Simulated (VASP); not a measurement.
Write the native input for VASP 6.6.1 that does the following.

| Property | Result |
| --- | --- |
| Task | single point |
| Functional | PBE |
| Potentials or basis | VASP PAW PBE potentials, release 64 (Be, Cd_sv_GW, O) |
| Cutoff | 700 eV |
| k mesh | 5 × 5 × 5 |
| Occupations | gaussian, width 0.15 eV |
| Spin | no spin polarisation |
| Dipole correction | no |
| Further INCAR settings | ALGO = Normal; EDIFF = 1e-06; NBANDS = 35 |

The structure of Be3CdO4 lies in POSCAR:

```
Be3CdO4
1.0
    1.3737841015      0.7931546225      9.5240405120
   -1.3737841015      0.7931546225      9.5240405120
    0.0000000000     -1.5863092400      9.5240405124
Be Cd O
3 1 4
Direct
    0.2403168914      0.2403168914      0.2403168914
    0.5000000000      0.5000000000      0.5000000000
    0.7596831086      0.7596831086      0.7596831086
    0.0000000000      0.0000000000      0.0000000000
    0.3928234515      0.3928234515      0.3928234515
    0.1303007715      0.1303007715      0.1303007715
    0.6071765485      0.6071765485      0.6071765485
    0.8696992285      0.8696992285      0.8696992285
```

The cell was generated, and may not be a known phase.

These files were run (other wordings do the same):

INCAR

```
SYSTEM = Be3CdO4
PREC     = Accurate       ! precision mode
ENCUT    = 700            ! plane-wave cutoff, eV
EDIFF    = 1E-6           ! SCF threshold, eV
ISMEAR   = 0              ! smearing method
SIGMA    = 0.15           ! smearing width, eV
LREAL    = .False.        ! projectors in reciprocal space
LASPH    = .True.         ! aspherical terms in the spheres
NELM     = 120            ! most SCF steps
ALGO     = Normal         ! electronic algorithm
ISIF     = 2              ! what is computed and relaxed
LWAVE    = .False.        ! write WAVECAR
LCHARG   = .True.         ! write CHGCAR
GGA      = PE             ! functional
LELF     = .True.         ! ELF
LVHAR    = .True.       
NBANDS   = 35             ! bands
GGA_COMPAT= .False.
```

KPOINTS

```
Automatic mesh
0
Gamma
  5 5 5
  0 0 0
```

Potentials or basis: VASP PAW PBE potentials, release 64 (Be, Cd_sv_GW, O).

Launch:

```bash
$ cat potpaw_PBE.64/Be/POTCAR potpaw_PBE.64/Cd_sv_GW/POTCAR potpaw_PBE.64/O/POTCAR > POTCAR
$ mpirun -np 1 vasp_std > vasp.out
```

Results of the run:

- Pressure: -0.2 GPa
- Largest force: 0.010 eV/Å
- Band gap on the k mesh: 1.85 eV (least direct gap 2.24 eV)

Caveat: the k points lie up to 0.53 Å⁻¹ apart.

Run time: 32 min on 1 thread of AMD EPYC 7R43 64-Core Processor (Zen 3), on a shared host, peak memory 1.2 GiB.
